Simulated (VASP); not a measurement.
Write the native input for VASP 6.6.1 that does the following.

```yaml
Task: single point
Functional: PBEsol
Potentials_or_basis: VASP PAW PBE potentials, release 64 (O, Mg)
Cutoff: 520 eV
k_mesh: 1 × 1 × 1, shifted
Occupations: fermi-dirac, width 0.05 eV
Spin: no spin polarisation
Dipole_correction: no
Further_INCAR_settings: LREAL = Auto; ALGO = Normal; EDIFF = 1e-06; NBANDS = 167; ISYM = 0
```

The structure of Mg33O32 (a cell with a defect) lies in POSCAR:

```
Mg33O32
1.0
    8.4288080000      0.0000000000      0.0000000000
    0.0000000000      8.4288080000      0.0000000000
    0.0000000000      0.0000000000      8.4288080000
O Mg
32 33
Direct
    0.2494100000      0.0002780000      0.0000030000
    0.2527690000      0.9921720000      0.5034270000
    0.2529090000      0.5035990000      0.9917470000
    0.2538790000      0.5044290000      0.5052630000
    0.7493010000      0.0000400000      0.9998110000
    0.7496440000      0.0003800000      0.4999540000
    0.7495340000      0.5001250000      0.9999930000
    0.7413980000      0.5034830000      0.5034360000
    0.9965860000      0.2472720000      0.9928090000
    0.9965900000      0.2471580000      0.5024340000
    0.9999240000      0.7505980000      0.0002360000
    0.9963640000      0.7580470000      0.5033420000
    0.4998490000      0.2506470000      0.0002510000
    0.5072910000      0.2470730000      0.5033410000
    0.5000890000      0.7508210000      0.9997170000
    0.4998670000      0.7506100000      0.4998420000
    0.9965610000      0.9928330000      0.2471990000
    0.9999110000      0.0005280000      0.7502930000
    0.9952230000      0.5030060000      0.2464280000
    0.9963420000      0.5034330000      0.7580590000
    0.4998950000      0.0004830000      0.2504720000
    0.5001300000      0.9998990000      0.7506130000
    0.5076870000      0.5035140000      0.2468690000
    0.4999710000      0.5000330000      0.7504230000
    0.2521480000      0.2460470000      0.2466250000
    0.2527150000      0.2470400000      0.7580020000
    0.2528110000      0.7583910000      0.2468790000
    0.2493110000      0.7506950000      0.7504040000
    0.7421370000      0.2472650000      0.2472110000
    0.7498170000      0.2506380000      0.7502840000
    0.7497260000      0.7506480000      0.2504730000
    0.7491800000      0.7508440000      0.7506070000
    0.9989610000      0.9948900000      0.9946730000
    0.9990730000      0.9998800000      0.5007730000
    0.9989620000      0.5009680000      0.9997460000
    0.9671440000      0.5318550000      0.5320140000
    0.4998880000      0.0002990000      0.0000560000
    0.5055930000      0.9945220000      0.5007770000
    0.5058460000      0.5009020000      0.9940490000
    0.5000380000      0.5009780000      0.5009070000
    0.2502330000      0.2496890000      0.9997580000
    0.2810280000      0.2180120000      0.5318830000
    0.2501750000      0.7565640000      0.9940530000
    0.2502460000      0.7507260000      0.5008730000
    0.7441770000      0.2496920000      0.9946830000
    0.7491930000      0.2497890000      0.5007700000
    0.7495620000      0.7506170000      0.0000620000
    0.7437550000      0.7563650000      0.5007700000
    0.2502700000      0.9997940000      0.2495580000
    0.2502260000      0.9944800000      0.7561210000
    0.2821040000      0.5327910000      0.2170010000
    0.2503150000      0.5010130000      0.7507460000
    0.7441450000      0.9948880000      0.2495120000
    0.7495670000      0.0002880000      0.7503860000
    0.7490740000      0.5010030000      0.2495570000
    0.7437220000      0.5009470000      0.7561710000
    0.9691910000      0.2198730000      0.2199590000
    0.9990780000      0.2497750000      0.7506120000
    0.9989720000      0.7507140000      0.2495910000
    0.9989540000      0.7563170000      0.7560980000
    0.4999940000      0.2497170000      0.2496160000
    0.5055720000      0.2496610000      0.7560680000
    0.5057910000      0.7565310000      0.2495490000
    0.4998150000      0.7505570000      0.7503130000
    0.1264660000      0.3774180000      0.3757190000
```

One way to write it, as run:

INCAR

```
SYSTEM = Mg33O32
PREC = Accurate ; ENCUT = 520
EDIFF = 1E-6 ; ISMEAR = -1
SIGMA = 0.05 ; LREAL = Auto
LASPH = .TRUE. ; NELM = 60
ALGO = Normal ; ISIF = 2
LWAVE = .FALSE. ; LCHARG = .FALSE.
GGA = PS ; NBANDS = 167
ISYM = 0
```

KPOINTS

```
Automatic mesh
0
Gamma
  1 1 1
  0.25 0.25 0.25
```

Potentials or basis: VASP PAW PBE potentials, release 64 (O, Mg).

Command:

```sh
$ cat potpaw_PBE.64/O/POTCAR potpaw_PBE.64/Mg/POTCAR > POTCAR
$ mpirun -np 1 vasp_std > vasp.out
```

It gave:

```yaml
Pressure: 9.9 GPa
Largest_force: 0.089 eV/Å
Band_gap_on_the_k_mesh: 1.26 eV
```

Caveat: the PAW data sets were made with another functional, which shifts forces and pressure a little.

Wall time 17 min on 1 thread of Intel(R) Xeon(R) Platinum 8375C CPU @ 2.90GHz (Ice Lake), with other jobs on the host, peak memory 0.69 GiB.
